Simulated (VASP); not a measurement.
# Y2F (Pbcn) in VASP: relaxation of cell and atoms with PBE

Aim: the relaxation of cell and atoms of Y2F with PBE.

Program: VASP 6.6.1. These are calculated values, not measurements. Logs are shortened: lines on timing, memory, paths and dates and some standing lists are left out, and cuts for length are marked.

## Step 1: The cell of the first run

The structure is orthorhombic, space group Pbcn (No. 60). Conventional cell: a = 5.440 Å, b = 6.930 Å, c = 5.980 Å, α = 90.00°, β = 90.00°, γ = 90.00°. Y (site symmetry 1) has 3 F at 2.40 to 2.43 Å within 3.2 Å. F (site symmetry 2) has 6 Y at 2.40 to 2.43 Å within 3.2 Å.

## Step 2: Relaxation of cell and atoms, PBE

Contents of INCAR:

```
ALGO = Normal
EDIFF = 1E-7
EDIFFG = -0.08
ENCUT = 600
GGA = PE
GGA_COMPAT = F
IBRION = 2
ISIF = 3
ISMEAR = 0
LASPH = T
LCHARG = F
LREAL = F
LWAVE = F
NELM = 120
NELMIN = 4
NSW = 36
PREC = Accurate
SIGMA = 0.2
```

Contents of KPOINTS:

```
k-points
0
Gamma
  3 3 3
```

Contents of POSCAR:

```
Y2F
1.0
    5.4400000000      0.0000000000      0.0000000000
    0.0000000000      6.9300000000      0.0000000000
    0.0000000000      0.0000000000      5.9800000000
Y F
8 4
Direct
    0.2500000000      0.3750000000      0.5800000000
    0.7500000000      0.3750000000      0.9200000000
    0.7500000000      0.6250000000      0.4200000000
    0.2500000000      0.6250000000      0.0800000000
    0.7500000000      0.1250000000      0.4200000000
    0.2500000000      0.1250000000      0.0800000000
    0.7500000000      0.8750000000      0.9200000000
    0.2500000000      0.8750000000      0.5800000000
    0.0000000000      0.3750000000      0.2500000000
    0.0000000000      0.6250000000      0.7500000000
    0.5000000000      0.1250000000      0.7500000000
    0.5000000000      0.8750000000      0.2500000000
```

Potentials or basis: VASP PAW PBE potentials, release 64 (Y_sv, F).

Command:

```
$ cat potpaw_PBE.64/Y_sv/POTCAR potpaw_PBE.64/F/POTCAR > POTCAR
$ mpirun -np 1 vasp_std > vasp.out
```

OUTCAR:

```text
EDIFF = 1E-7
   EDIFFG = -0.08
   ENCUT = 600
   GGA = PE
   IBRION = 2
   ISIF = 3
   ISMEAR = 0
   LASPH = T
   LREAL = F
   NELM = 120
   NELMIN = 4
   NSW = 36
   PREC = Accurate

 ion  position               nearest neighbor table
   1  0.250  0.375  0.580-   9 2.40  10 2.43  11 2.43   5 3.36   3 3.36   3 3.36   5 3.36   2 3.40
                             2 3.40   6 3.46   6 3.46   4 3.46   4 3.46   8 3.46   8 3.46
   2  0.750  0.375  0.920-   9 2.40  10 2.43  11 2.43   6 3.36   4 3.36   4 3.36   6 3.36   1 3.40
                             1 3.40   5 3.46   3 3.46   5 3.46   3 3.46   7 3.46   7 3.46
   3  0.750  0.625  0.420-  10 2.40   9 2.43  12 2.43   8 3.36   1 3.36   1 3.36   8 3.36   4 3.40
                             4 3.40   7 3.46   2 3.46   7 3.46   2 3.46   5 3.46   5 3.46
   4  0.250  0.625  0.080-  10 2.40   9 2.43  12 2.43   7 3.36   2 3.36   2 3.36   7 3.36   3 3.40
                             3 3.40   8 3.46   8 3.46   1 3.46   1 3.46   6 3.46   6 3.46
   5  0.750  0.125  0.420-  11 2.40   9 2.43  12 2.43   8 3.36   1 3.36   1 3.36   8 3.36   6 3.40
                             6 3.40   7 3.46   2 3.46   7 3.46   2 3.46   3 3.46   3 3.46
   6  0.250  0.125  0.080-  11 2.40   9 2.43  12 2.43   7 3.36   2 3.36   2 3.36   7 3.36   5 3.40
                             5 3.40   8 3.46   8 3.46   1 3.46   1 3.46   4 3.46   4 3.46
   7  0.750  0.875  0.920-  12 2.40  11 2.43  10 2.43   6 3.36   4 3.36   4 3.36   6 3.36   8 3.40
                             8 3.40   5 3.46   5 3.46   3 3.46   3 3.46   2 3.46   2 3.46
   8  0.250  0.875  0.580-  12 2.40  11 2.43  10 2.43   5 3.36   3 3.36   3 3.36   5 3.36   7 3.40
                             7 3.40   6 3.46   4 3.46   6 3.46   4 3.46   1 3.46   1 3.46
   9  0.000  0.375  0.250-   1 2.40   2 2.40   3 2.43   4 2.43   5 2.43   6 2.43
  10  0.000  0.625  0.750-   3 2.40   4 2.40   1 2.43   2 2.43   7 2.43   8 2.43
  11  0.500  0.125  0.750-   5 2.40   6 2.40   1 2.43   2 2.43   7 2.43   8 2.43
  12  0.500  0.875  0.250-   7 2.40   8 2.40   5 2.43   6 2.43   3 2.43   4 2.43

  LATTYP: Found a simple orthorhombic cell.
 ALAT       =     5.4400000000
 B/A-ratio  =     1.0992647059
 C/A-ratio  =     1.2738970588

  Lattice vectors:

 A1 = (  -5.4400000000,   0.0000000000,   0.0000000000)
 A2 = (   0.0000000000,   0.0000000000,   5.9800000000)
 A3 = (   0.0000000000,   6.9300000000,   0.0000000000)

Analysis of symmetry for initial positions (statically):
=====================================================================
 Subroutine PRICEL returns:
 Original cell was already a primitive cell.

 Routine SETGRP: Setting up the symmetry group for a
 simple orthorhombic supercell.

 Subroutine GETGRP returns: Found  8 space group operations
 (whereof  2 operations were pure point group operations)
 out of a pool of  8 trial point group operations.

The static configuration has the point symmetry S_2 .
 The point group associated with its full space group is D_2h.

Analysis of symmetry for dynamics (positions and initial velocities):
=====================================================================
 Subroutine PRICEL returns:
 Original cell was already a primitive cell.

 Routine SETGRP: Setting up the symmetry group for a
 simple orthorhombic supercell.

 Subroutine GETGRP returns: Found  8 space group operations
 (whereof  2 operations were pure point group operations)
 out of a pool of  8 trial point group operations.

The dynamic configuration has the point symmetry S_2 .
 The point group associated with its full space group is D_2h.

 Subroutine INISYM returns: Found  8 space group operations
 (whereof  2 operations are pure point group operations),
 and found     1 'primitive' translations

----------------------------------------------------------------------------------------

                                     Primitive cell

  volume of cell :     225.4412

  direct lattice vectors                    reciprocal lattice vectors
     5.440000000  0.000000000  0.000000000     0.183823529  0.000000000  0.000000000
     0.000000000  6.930000000  0.000000000     0.000000000  0.144300144  0.000000000
     0.000000000  0.000000000  5.980000000     0.000000000  0.000000000  0.167224080

  length of vectors
     5.440000000  6.930000000  5.980000000     0.183823529  0.144300144  0.167224080

  position of ions in fractional coordinates (direct lattice)
     0.250000000  0.375000000  0.580000000
     0.750000000  0.375000000  0.920000000
     0.750000000  0.625000000  0.420000000
     0.250000000  0.625000000  0.080000000
     0.750000000  0.125000000  0.420000000
     0.250000000  0.125000000  0.080000000
     0.750000000  0.875000000  0.920000000
     0.250000000  0.875000000  0.580000000
     0.000000000  0.375000000  0.250000000
     0.000000000  0.625000000  0.750000000
     0.500000000  0.125000000  0.750000000
     0.500000000  0.875000000  0.250000000

  ion indices of the primitive-cell ions
   primitive index   ion index
                 1           1
                 2           2
                 3           3
                 4           4
                 5           5
                 6           6
                 7           7
                 8           8
                 9           9
                10          10
                11          11
                12          12

----------------------------------------------------------------------------------------

 KPOINTS: k-points

Automatic generation of k-mesh.
 Grid dimensions read from file:
 generate k-points for:    3    3    3

 Generating k-lattice:

  Cartesian coordinates                     Fractional coordinates (reciprocal lattice)
     0.061274510  0.000000000  0.000000000     0.333333333  0.000000000  0.000000000
     0.000000000  0.048100048  0.000000000     0.000000000  0.333333333  0.000000000
     0.000000000  0.000000000  0.055741360     0.000000000  0.000000000  0.333333333

  Length of vectors
     0.061274510  0.048100048  0.055741360

  Shift w.r.t. Gamma in fractional coordinates (k-lattice)
     0.000000000  0.000000000  0.000000000

 Subroutine IBZKPT returns following result:
 ===========================================

 Found      8 irreducible k-points:

 Following reciprocal coordinates:
            Coordinates               Weight
  0.000000  0.000000  0.000000      1.000000
  0.333333  0.000000  0.000000      2.000000
  0.000000  0.333333  0.000000      2.000000
  0.333333  0.333333  0.000000      4.000000
  0.000000  0.000000  0.333333      2.000000
  0.333333  0.000000  0.333333      4.000000
  0.000000  0.333333  0.333333      4.000000
  0.333333  0.333333  0.333333      8.000000
   k-points           NKPTS =      8   k-points in BZ     NKDIM =      8   number of bands    NBANDS=     69
   number of dos      NEDOS =    301   number of ions     NIONS =     12
   total plane-waves  NPLWV = 129024
   dimension x,y,z NGX =    48 NGY =   56 NGZ =   48
   dimension x,y,z NGXF=    96 NGYF=  112 NGZF=   96
   ions per type =               8   4
   NGX,Y,Z   is equivalent  to a cutoff of  14.67, 13.43, 13.34 a.u.
   NGXF,Y,Z  is equivalent  to a cutoff of  29.34, 26.87, 26.69 a.u.
 SYSTEM =  unknown system
   PREC   = accura    normal or accurate (medium, high low for compatibility)
   ISTART =      0    job   : 0-new  1-cont  2-samecut
   ICHARG =      2    charge: 1-file 2-atom 10-const
   ISPIN  =      1    spin polarized calculation?
   LNONCOLLINEAR =      F non collinear calculations
   LSORBIT =      F    spin-orbit coupling
   LASPH  =      T    aspherical Exc in radial PAW
   ENCUT  =  600.0 eV  44.10 Ry    6.64 a.u.  10.87 13.84 11.94*2*pi/ulx,y,z
   NELM   =    120;   NELMIN=  4; NELMDL= -5     # of ELM steps
   EDIFF  = 0.1E-06   stopping-criterion for ELM
   LREAL  =      F    real-space projection
   EDIFFG = -.8E-01   stopping-criterion for IOM
   NSW    =     36    number of steps for IOM
   IBRION =      2    ionic relax: 0-MD 1-quasi-New 2-CG
   NFREE  =      1    steps in history (QN), initial steepest desc. (CG)
   ISIF   =      3    stress and relaxation
   ISYM   =      2    0-nonsym 1-usesym 2-fastsym
   POTIM  = 0.5000    time-step for ionic-motion
   TEBEG  =    0.0;   TEEND  =   0.0 temperature during run
   PSTRESS=    0.0 pullay stress
   NELECT =     116.0000    total number of electrons
   NUPDOWN=      -1.0000    fix difference up-down
   EMIN   =  10.00;   EMAX   =-10.00  energy-range for DOS
   EFERMI =   0.00;   METHOD = LEGACY
   ISMEAR =     0;   SIGMA  =   0.20  broadening in eV -4-tet -1-fermi 0-gaus
   EFERMI_NEDOS =   21; number of points for ismear=-14 and -15
   IALGO  =     38    algorithm
   IMIX   =      4    mixing-type and parameters
     AMIX     =   0.40;   BMIX     =  1.00
     AMIX_MAG =   1.60;   BMIX_MAG =  1.00
  volume/ion in A,a.u.               =      18.79       126.78
  Fermi-wavevector in a.u.,A,eV,Ry     =   1.311847  2.479031 23.414831  1.720942
  Thomas-Fermi vector in A             =   2.442280
   LORBIT       =      0    0 simple, 1 ext, 2 COOP (PROOUT), +10 PAW based schemes
   GGA     = PE    functional components
   LHFCALC =     F    Hartree Fock is set to
   AEXX    =    0.0000 exact exchange contribution
   IVDW    =     0    specifies the selected vdW correction
   LEPSILON=     F    determine dielectric tensor
   LRPA    =     F    only Hartree local field effects (RPA)
 conjugate gradient relaxation of ions
 non-spin polarized calculation
 Gauss-broadening in eV      SIGMA  =   0.20
  energy-cutoff  :      600.00
  volume of cell :      225.44
 maximum number of plane-waves:      7538
 NGX is ok and might be reduce to    48

--------------------------------------- Ionic step        1  -------------------------------------------

 number of electron     115.9999986 magnetization

 Free energy of the ion-electron system (eV)
  ---------------------------------------------------
  ext. energy  EPLUGINS =         0.00000000
  ---------------------------------------------------
  free energy    TOTEN  =       -75.98339127 eV

  energy without entropy =      -75.79941944  energy(sigma->0) =      -75.89140535

 E-fermi :   5.1436     XC(G=0): -10.7281

 val. band max:        5.0571245077   @ k =   0.3333   0.3333   0.3333
 cond. band min:       5.1561198902   @ k =   0.3333   0.3333   0.0000
 fundamental gap:      0.0989953824
 Fermi energy:         5.1435584969

 k-point     1 :       0.0000    0.0000    0.0000
  band No.  band energies     occupation
      1     -37.4710      2.00000
      2     -37.3394      2.00000
      3     -37.3373      2.00000
      4     -37.3369      2.00000
      5     -37.3122      2.00000
      6     -37.2899      2.00000
[... 1311 lines left out ...]
      4.26476      2.76100      5.86518        -0.065400     -0.057173     -0.004439
      4.26476      4.61380      2.67625        -0.065400      0.057173     -0.004439
      1.43557      4.61380      0.51268         0.065400      0.057173      0.004439
      4.28574      0.92640      2.67625         0.065400      0.057173     -0.004439
      1.41459      0.92640      0.51268        -0.065400      0.057173      0.004439
      4.28574      6.44841      5.86518         0.065400     -0.057173     -0.004439
      1.41459      6.44841      3.70161        -0.065400     -0.057173      0.004439
     -0.00000      2.76137      1.59447        -0.000000     -0.036812      0.000000
     -0.00000      4.61344      4.78340         0.000000      0.036812      0.000000
      2.85017      0.92604      4.78340         0.000000      0.036812      0.000000
      2.85017      6.44877      1.59447        -0.000000     -0.036812      0.000000
 -----------------------------------------------------------------------------------
    total drift:                                0.000000      0.000000     -0.000000

  FREE ENERGIE OF THE ION-ELECTRON SYSTEM (eV)
  ---------------------------------------------------
  free  energy   TOTEN  =       -77.5955792784 eV

  energy  without entropy=      -77.3946721131  energy(sigma->0) =      -77.49512570

--------------------------------------- Ionic step        5  -------------------------------------------

 number of electron     115.9999988 magnetization

 Free energy of the ion-electron system (eV)
  ---------------------------------------------------
  ext. energy  EPLUGINS =         0.00000000
  ---------------------------------------------------
  free energy    TOTEN  =       -77.60428153 eV

  energy without entropy =      -77.40670279  energy(sigma->0) =      -77.50549216

 E-fermi :   4.0011     XC(G=0):  -9.9609

 val. band max:        3.9643216149   @ k =   0.0000   0.0000   0.0000
 cond. band min:       4.0593074535   @ k =   0.0000   0.3333   0.3333
 fundamental gap:      0.0949858386
 Fermi energy:         4.0010641407

 k-point     1 :       0.0000    0.0000    0.0000
  band No.  band energies     occupation
      1     -38.9731      2.00000
      2     -38.9150      2.00000
      3     -38.9149      2.00000
      4     -38.9127      2.00000
      5     -38.8946      2.00000
      6     -38.8903      2.00000
[... 587 lines left out ...]
 POSITION                                       TOTAL-FORCE (eV/Angst)
 -----------------------------------------------------------------------------------
      1.43289      2.76853      3.69968         0.050257     -0.046516     -0.008492
      4.24435      2.76853      5.86152        -0.050257     -0.046516      0.008492
      4.24435      4.63358      2.67445        -0.050257      0.046516      0.008492
      1.43289      4.63358      0.51261         0.050257      0.046516     -0.008492
      4.27151      0.93252      2.67445         0.050257      0.046516      0.008492
      1.40573      0.93252      0.51261        -0.050257      0.046516     -0.008492
      4.27151      6.46958      5.86152         0.050257     -0.046516      0.008492
      1.40573      6.46958      3.69968        -0.050257     -0.046516     -0.008492
      5.67724      2.76983      1.59353        -0.000000     -0.032804      0.000000
     -0.00000      4.63227      4.78060         0.000000      0.032804      0.000000
      2.83862      0.93122      4.78060        -0.000000      0.032804      0.000000
      2.83862      6.47089      1.59353         0.000000     -0.032804      0.000000
 -----------------------------------------------------------------------------------
    total drift:                               -0.000000      0.000000     -0.000000

  FREE ENERGIE OF THE ION-ELECTRON SYSTEM (eV)
  ---------------------------------------------------
  free  energy   TOTEN  =       -77.6042815284 eV

  energy  without entropy=      -77.4067027900  energy(sigma->0) =      -77.50549216

 reached required accuracy - stopping structural energy minimisation
```

Run time: 23 min. Hardware: 1 thread of Oxide Virtual Turin-like, shared host; peak memory 0.38 GiB.

What came out:

- Free energy: -77.6043 eV
- Relaxed volume: 22.32 Å³/atom
- Relaxed cell: a = 5.677 Å, b = 7.402 Å, c = 6.374 Å, α = 90.00°, β = 90.00°, γ = 90.00°
- Space group after relaxing (to 0.1 Å): Pbcn (No. 60)
- Energy gained by relaxing: 135.1 meV/atom
- Ionic steps: 5
- Pressure after relaxing: -0.1 GPa
- Largest force after relaxing: 0.069 eV/Å
- Band gap on the k mesh: zero (bands 58 and 59 overlap by 0.04 eV)

Forces on the atoms (eV/Å):
```
Y    0.050 -0.047 -0.008
Y   -0.050 -0.047  0.008
Y   -0.050  0.047  0.008
Y    0.050  0.047 -0.008
Y    0.050  0.047  0.008
Y   -0.050  0.047 -0.008
Y    0.050 -0.047  0.008
Y   -0.050 -0.047 -0.008
F    0.000 -0.033  0.000
F    0.000  0.033  0.000
F    0.000  0.033  0.000
F    0.000 -0.033  0.000
```

Stress tensor (GPa, compression positive):
```
-0.42  0.00  0.00
 0.00  0.14  0.00
 0.00  0.00 -0.15
```

The path:
```tsv
step	energy change (eV)	largest force (eV/Å)	pressure (GPa)	volume (Å³)
1	0.0000	0.2948	13.71	225.44
2	-1.4822	0.0625	-2.81	282.01
3	-1.6122	0.0891	0.02	267.23
4	-1.6122	0.0870	-0.17	268.12
5	-1.6209	0.0690	-0.14	267.86
```

Final structure:
```cif
data_structure
_symmetry_space_group_name_H-M 'P 1'
_symmetry_Int_Tables_number 1
_cell_length_a 5.6772
_cell_length_b 7.4021
_cell_length_c 6.3741
_cell_angle_alpha 90.000
_cell_angle_beta 90.000
_cell_angle_gamma 90.000
_cell_volume 267.86
loop_
_atom_site_label
_atom_site_type_symbol
_atom_site_fract_x
_atom_site_fract_y
_atom_site_fract_z
_atom_site_occupancy
Y1 Y 0.25239 0.37402 0.58042 1
Y2 Y 0.74761 0.37402 0.91958 1
Y3 Y 0.74761 0.62598 0.41958 1
Y4 Y 0.25239 0.62598 0.08042 1
Y5 Y 0.75239 0.12598 0.41958 1
Y6 Y 0.24761 0.12598 0.08042 1
Y7 Y 0.75239 0.87402 0.91958 1
Y8 Y 0.24761 0.87402 0.58042 1
F1 F 0.00000 0.37420 0.25000 1
F2 F 0.00000 0.62580 0.75000 1
F3 F 0.50000 0.12580 0.75000 1
F4 F 0.50000 0.87420 0.25000 1
```

Caveat: the k points lie up to 0.37 Å⁻¹ apart in the final cell; the volume moved by over 15 % at a fixed basis, so the end points are rough; the relaxation stopped at a loose force limit of 0.08 eV/Å, so its end isn't a converged minimum.

The gap in the log of VASP goes by the Fermi energy; the results here count the filled bands.